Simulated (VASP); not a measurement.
Input of a VASP 6.6.1 run:

The input POSCAR:

```
ZnSnP2
1.0
    4.0052248081      0.0000000000      0.0000000000
    0.0000000000      4.0052248081      0.0000000000
    0.0000000000      0.0000000000      5.6299616890
Zn Sn P
1 1 2
Direct
    0.0000000000      0.0000000000      0.0000000000
    0.5000000000      0.5000000000      0.5000000000
    0.0000000000      0.5000000000      0.2269203655
    0.5000000000      0.0000000000      0.7730796345
```

File INCAR.step1:

```
PREC = Accurate ; ENCUT = 400
EDIFF = 1E-5 ; ISMEAR = 0
SIGMA = 0.01 ; LREAL = False
LASPH = True ; NELM = 120
ALGO = Normal ; ISIF = 2
LWAVE = True ; LCHARG = False
NBANDS = 26 ; GGA = PE
GGA_COMPAT = False
```

File INCAR.step2:

```
PREC = Accurate ; ENCUT = 400
EDIFF = 1E-6 ; ISMEAR = 0
SIGMA = 0.01 ; LREAL = False
LASPH = True ; NELM = 120
ALGO = Normal ; ISIF = 2
LWAVE = False ; LCHARG = False
GGA = PE ; LHFCALC = True
AEXX = 0.3 ; HFSCREEN = 0.5
PRECFOCK = Normal ; NBANDS = 26
ISTART = 1 ; GGA_COMPAT = False
```

The input KPOINTS:

```
Automatic mesh
0
Gamma
  4 4 2
```

Potentials or basis: VASP PAW PBE potentials, release 64 (Zn, Sn_d, P).

Launch:

```console
$ cat potpaw_PBE.64/Zn/POTCAR potpaw_PBE.64/Sn_d/POTCAR potpaw_PBE.64/P/POTCAR > POTCAR
$ cp INCAR.step1 INCAR
$ mpirun -np 1 vasp_std > vasp.out
$ cp INCAR.step2 INCAR
$ mpirun -np 1 vasp_std > vasp.out
```

Problem. Estimate the largest force.

Solution. 0.205 eV/Å.

Problem. Predict the pressure.

Solution. 0.9 GPa.

Problem. Estimate the band gap on the k mesh.

Solution. 0.99 eV (least direct gap 1.04 eV).

Stress tensor (GPa, compression positive):
```
1.27 0.00 0.00
0.00 1.27 0.00
0.00 0.00 0.29
```

Caveat: the k points lie up to 0.56 Å⁻¹ apart; the PAW data sets were made with another functional, which shifts forces and pressure a little; spin-orbit coupling is left out, which moves the levels of the heavy elements. A k mesh can miss the band edges.

The VASP run behind this (4 atoms in its input) needed 32 min of wall time on one MPI rank of Intel Xeon 8259CL. The host was shared, so the time is rough.
